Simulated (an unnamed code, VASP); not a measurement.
## Two plane-wave programs on BeAl6

```
Be Al
1.0
     5.21817    0.00000    0.00000
     0.00000    5.21817    0.00000
     0.00000    0.00000    5.21817
Be Al
1 6
Direct
  0.00000 0.00000 0.00000
  0.50000 0.00000 0.00000
  0.00000 0.50000 0.00000
  0.00000 0.00000 0.50000
  0.00000 0.50000 0.50000
  0.50000 0.00000 0.50000
  0.50000 0.50000 0.00000
```

Alike in both runs: task relaxation of cell and atoms; functional PBE; k mesh 8 × 8 × 8; occupations gaussian, width 0.1 eV; no spin polarisation.

```csv
,VASP,unnamed code
version,VASP 6.6.1,unnamed code
potentials or method,"VASP PAW PBE potentials, release 64 (Be, Al)","scalar-relativistic, plane waves, PAW"
plane-wave cutoff (eV),600,420
valence electrons in the cell,20,20
```

The unnamed code gave:

```
gap on the k mesh at the Fermi level, each at its own relaxed structure (eV)  : none
relaxed volume (Å³/atom)                                                      : 20.37
relaxed length of the cell vector where the two differ most in proportion (Å) : 5.224
```

Task: What did VASP give for the same quantities?

Result: gap on the k mesh at the Fermi level, each at its own relaxed structure (eV): none; relaxed volume (Å³/atom): 20.36; relaxed length of the cell vector where the two differ most in proportion (Å): 5.223.

A gap of «none» marks a metal or a gap that the smearing closes.

How long it took:

- unnamed code: 15 s of wall time on 1 thread of an Intel Xeon Platinum 8488C (Sapphire Rapids), started by `dft run input.yaml --threads 1 --pin off --max-ram 2048MiB --backend cpu --events-out ev --progress --plain --runs-dir out`.

Each run was timed once on a host shared with other jobs, which can slow it. The unnamed code's time covers its whole relaxation, of 3 steps. The unnamed code was a development build. These times show the scale of the cost.
